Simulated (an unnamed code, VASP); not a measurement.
SnO2 in VASP and in the unnamed code

```
Sn O
1.0
     3.06210    0.00000    0.00000
    -1.53105    2.65185    0.00000
     0.00000    0.00000   28.88642
Sn O
1 2
Direct
  0.33333 0.66667 0.31157
  0.66667 0.33333 0.35337
  0.66667 0.33333 0.26976
```

Alike in both runs: task single point; functional PBE; k mesh 6 × 6 × 1; no spin polarisation.

|  | VASP | unnamed code |
| --- | --- | --- |
| version | VASP 6.6.1 | unnamed code |
| potentials or method | VASP PAW PBE potentials, release 64 (Sn_d, O) | plane waves |
| plane-wave cutoff (eV) | 520 | 420 |
| occupations | gaussian, width 0.01 eV | fixed |
| valence electrons in the cell | 26 | 26 |

|  | VASP | unnamed code | unnamed code less VASP |
| --- | --- | --- | --- |
| gap on the k mesh at the Fermi level (eV) | 0.64 | 0.67 | +0.035 |
| rms of the force components (eV/Å) | 0.341 | 0.305 | -0.0355 |

Atom by atom the forces differ by 0.036 eV/Å (rms over components).

How long it took:

- unnamed code: 1.4 s of wall time on 4 threads of an Arm Neoverse V1, started by `dft run input.yaml --threads 4 --pin off --max-ram 4608MiB --backend cpu --events-out ev --progress --plain --runs-dir out`.

Each time is that of a single run on a host shared with other jobs, which can slow it. A time includes anything else that the run computed. The unnamed code was a development build. These times show the scale of the cost.
